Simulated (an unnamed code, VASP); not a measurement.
## Two plane-wave programs on GeS

```
CELL_PARAMETERS angstrom
10.83188 0.00000 0.00000
0.00000 3.58971 0.00000
0.00000 0.00000 4.54717
ATOMIC_POSITIONS crystal
Ge 0.12817 0.25000 0.13573
Ge 0.87183 0.75000 0.86427
Ge 0.37183 0.75000 0.63573
Ge 0.62817 0.25000 0.36427
S 0.84457 0.25000 0.51320
S 0.15543 0.75000 0.48680
S 0.65543 0.75000 0.01320
S 0.34457 0.25000 0.98680
```

Alike in both runs: task single point; functional r2SCAN; k mesh 4 × 8 × 6; occupations gaussian, width 0.02 eV; no spin polarisation.

|  | VASP | unnamed code |
| --- | --- | --- |
| version | VASP 6.6.1 | unnamed code |
| potentials or method | VASP PAW PBE potentials, release 64 (Ge_d, S) | scalar-relativistic, plane waves, PAW |
| plane-wave cutoff (eV) | 550 | 500 |
| valence electrons in the cell | 80 | 80 |

```csv
,VASP,unnamed code,unnamed code less VASP
gap on the k mesh at the Fermi level (eV),1.35,1.35,-0.001
least direct gap on the mesh (eV),1.35,1.35,-0.001
pressure (GPa),0.0,0.0,+0.01
```

VASP's potentials were made for PBE, not for r2SCAN. With one functional, cell and mesh, what is left measures potentials, basis and numerics.

How long it took:

- unnamed code: 23 s of wall time on 4 threads of an Intel Xeon 6975P-C (Granite Rapids), started by `dft run input.yaml --threads 4 --pin off --max-ram 10240MiB --backend cpu --events-out ev --progress --plain --runs-dir out`.

Each run was timed once on a shared host, so it is rough. A time includes anything else that the run computed. The unnamed code was a development build.
